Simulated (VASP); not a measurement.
# FeO (Fm-3m) in VASP: single point with PBE

Aim: the single point of FeO with PBE.

All numbers are computed with VASP 6.6.1; they aren't measurements. Logs are shortened: lines on timing, memory, paths and dates and some standing lists are left out, and cuts for length are marked.

**1. The cell of the first run**

The structure is cubic, space group Fm-3m (No. 225). The conventional cell has a = 4.223 Å, b = 4.223 Å, c = 4.223 Å, α = 90.00°, β = 90.00°, γ = 90.00°. Within 2.8 Å of Fe (site symmetry m-3m) lie 6 O at 2.11 Å. O (site symmetry m-3m) has 6 Fe at 2.11 Å within 2.8 Å.

**2. Single point, PBE, collinear spin, ferromagnetic start**

The input, INCAR:

```
  PREC = Accurate
  ENCUT = 1340
  EDIFF = 1E-6
  ISMEAR = -1
  SIGMA = 0.05
  LREAL = False
  LASPH = True
  NELM = 200
  ALGO = Normal
  ISIF = 2
  LWAVE = False
  LCHARG = True
  ISPIN = 2
  MAGMOM = 3 0
  LORBIT = 11
  LMAXMIX = 4
  GGA = PE
  LELF = True
  LVHAR = True
  NBANDS = 22
  GGA_COMPAT = False
```

The input, KPOINTS:

```
Automatic mesh
0
Gamma
  11 11 11
```

The input, POSCAR:

```
FeO
1.0
    0.0000000000      2.1114000555      2.1114000555
    2.1114000555      0.0000000000      2.1114000555
    2.1114000555      2.1114000555      0.0000000000
Fe O
1 1
Direct
    0.0000000000      0.0000000000      0.0000000000
    0.5000000000      0.5000000000      0.5000000000
```

Potentials or basis: VASP PAW PBE potentials, release 64 (Fe_sv, O_h).

The run is started by

```sh
> cat potpaw_PBE.64/Fe_sv/POTCAR potpaw_PBE.64/O_h/POTCAR > POTCAR
> mpirun -np 1 vasp_std > vasp.out
```

OUTCAR:

```text
PREC = Accurate
   ENCUT = 1340
   EDIFF = 1E-6
   ISMEAR = -1
   LREAL = False
   LASPH = True
   NELM = 200
   ISIF = 2
   ISPIN = 2
   LORBIT = 11
   GGA = PE

 ion  position               nearest neighbor table
   1  0.000  0.000  0.000-
   2  0.500  0.500  0.500-

  LATTYP: Found a face centered cubic cell.
 ALAT       =     4.2228001110

  Lattice vectors:

 A1 = (   0.0000000000,   2.1114000555,   2.1114000555)
 A2 = (   2.1114000555,   0.0000000000,   2.1114000555)
 A3 = (   2.1114000555,   2.1114000555,   0.0000000000)

Analysis of symmetry for initial positions (statically):
=====================================================================
 Subroutine PRICEL returns:
 Original cell was already a primitive cell.

 Routine SETGRP: Setting up the symmetry group for a
 face centered cubic supercell.

 Subroutine GETGRP returns: Found 48 space group operations
 (whereof 48 operations were pure point group operations)
 out of a pool of 48 trial point group operations.

The static configuration has the point symmetry O_h .

Analysis of symmetry for dynamics (positions and initial velocities):
=====================================================================
 Subroutine PRICEL returns:
 Original cell was already a primitive cell.

 Routine SETGRP: Setting up the symmetry group for a
 face centered cubic supercell.

 Subroutine GETGRP returns: Found 48 space group operations
 (whereof 48 operations were pure point group operations)
 out of a pool of 48 trial point group operations.

The dynamic configuration has the point symmetry O_h .

Analysis of structural, dynamic, and magnetic symmetry:
=====================================================================
 Subroutine PRICEL returns:
 Original cell was already a primitive cell.

 Routine SETGRP: Setting up the symmetry group for a
 face centered cubic supercell.

 Subroutine GETGRP returns: Found 48 space group operations
 (whereof 48 operations were pure point group operations)
 out of a pool of 48 trial point group operations.

The overall configuration has the point symmetry O_h .

 Subroutine INISYM returns: Found 48 space group operations
 (whereof 48 operations are pure point group operations),
 and found     1 'primitive' translations

----------------------------------------------------------------------------------------

                                     Primitive cell

  volume of cell :      18.8253
[... 108 lines left out ...]
     AMIX     =   0.40;   BMIX     =  1.00
     AMIX_MAG =   1.60;   BMIX_MAG =  1.00
  volume/ion in A,a.u.               =       9.41        63.52
  Fermi-wavevector in a.u.,A,eV,Ry     =   1.724389  3.258622 40.457152  2.973517
  Thomas-Fermi vector in A             =   2.800087
   LORBIT       =     11    0 simple, 1 ext, 2 COOP (PROOUT), +10 PAW based schemes
   GGA     = PE    functional components
   LHFCALC =     F    Hartree Fock is set to
   AEXX    =    0.0000 exact exchange contribution
   IVDW    =     0    specifies the selected vdW correction
   LEPSILON=     F    determine dielectric tensor
   LRPA    =     F    only Hartree local field effects (RPA)
 spin polarized calculation
  energy-cutoff  :     1340.00
  volume of cell :       18.83
 maximum number of plane-waves:      2116
   NGX = 17   NGY = 17   NGZ = 17

 number of electron      21.9999997 magnetization       3.9982151

 Free energy of the ion-electron system (eV)
  ---------------------------------------------------
  ext. energy  EPLUGINS =         0.00000000
  ---------------------------------------------------
  free energy    TOTEN  =       -15.00645693 eV

  energy without entropy =      -14.99563799  energy(sigma->0) =      -15.00104746

 E-fermi :  11.1245     XC(G=0): -12.8978

 val. band max:       11.1236715260   @ k =  -0.3636   0.2727   0.0909
 cond. band min:      11.1428291350   @ k =  -0.1818   0.0909   0.0000
 fundamental gap:      0.0191576089
 Fermi energy:        11.1245110963

 spin component 1

 k-point     1 :       0.0000    0.0000    0.0000
  band No.  band energies     occupation
      1     -78.7629      1.00000
      2     -44.7912      1.00000
      3     -44.7912      1.00000
      4     -44.7912      1.00000
      5     -10.1759      1.00000
      6       7.0301      1.00000
[... 589 lines left out ...]
     21      38.4568      0.00000
     22      40.1505      0.00000

 [... further k-points ...]

 spin component 2

 k-point     1 :       0.0000    0.0000    0.0000
  band No.  band energies     occupation
      1     -74.6031      1.00000
      2     -40.7248      1.00000
      3     -40.7248      1.00000
      4     -40.7248      1.00000
      5      -9.6281      1.00000
      6       7.6066      1.00000
[... 589 lines left out ...]
     21      39.2525      0.00000
     22      40.9752      0.00000

 [... further k-points ...]

------------------------ aborting loop because EDIFF is reached ----------------------------------------

  FORCE on cell =-STRESS in cart. coord.  units (eV):
  Direction    XX          YY          ZZ          XY          YZ          ZX
  --------------------------------------------------------------------------------------
  -------------------------------------------------------------------------------------
  Total        1.4193568      1.4193568      1.4193568     -0.0000000      0.0000000     -0.0000000
  in kB      120.7982362    120.7982362    120.7982362     -0.0000000      0.0000000     -0.0000000
  external PRESSURE =     120.7982362 kB  Pullay stress =       0.0000000 kB

 VOLUME and BASIS-vectors are now :
 -----------------------------------------------------------------------------
  energy-cutoff  :     1340.00
  volume of cell :       18.83
      direct lattice vectors                 reciprocal lattice vectors
     0.000000000  2.111400055  2.111400055    -0.236809694  0.236809694  0.236809694
     2.111400055  0.000000000  2.111400055     0.236809694 -0.236809694  0.236809694
     2.111400055  2.111400055  0.000000000     0.236809694  0.236809694 -0.236809694

 POSITION                                       TOTAL-FORCE (eV/Angst)
 -----------------------------------------------------------------------------------
      0.00000      0.00000      0.00000         0.000000      0.000000      0.000000
      2.11140      2.11140      2.11140        -0.000000      0.000000     -0.000000
 -----------------------------------------------------------------------------------
    total drift:                                0.000000      0.000000      0.000000

  FREE ENERGIE OF THE ION-ELECTRON SYSTEM (eV)
  ---------------------------------------------------
  free  energy   TOTEN  =       -15.0064569302 eV

  energy  without entropy=      -14.9956379892  energy(sigma->0) =      -15.00104746

 total charge

# of ion       s       p       d       tot
------------------------------------------
    1        2.108   6.006   5.530  13.644
    2        1.037   2.327   0.000   3.364
--------------------------------------------------
tot          3.145   8.333   5.530  17.009

 magnetization (x)

# of ion       s       p       d       tot
------------------------------------------
    1        0.016   0.011   3.446   3.472
    2        0.031   0.213   0.000   0.244
--------------------------------------------------
tot          0.047   0.224   3.446   3.716
```

It took 2 min on 1 thread of Intel Xeon Platinum 8488C (Sapphire Rapids), shared host; peak memory 0.32 GiB.

Results:

| Property | Result |
| --- | --- |
| Free energy | -15.0065 eV |
| Pressure | 12.1 GPa |
| Band gap on the k mesh | zero (filled and empty bands overlap) |
| Net moment | 4.00 μB per cell |
| Site moments | Fe +3.47; O +0.24 μB |
| Valence electrons inside the program's atomic spheres | Fe 13.64; O 3.36 |

Caveat: the cell stands under pressure; a cell with one magnetic atom can't hold antiferromagnetic order, which such compounds often take; semilocal functionals often make such compounds metallic where correlation or magnetic order opens a gap, which also shifts bond lengths. With open d or f shells a metallic result of PBE can be an artefact of self-interaction; +U or a hybrid may open a gap.
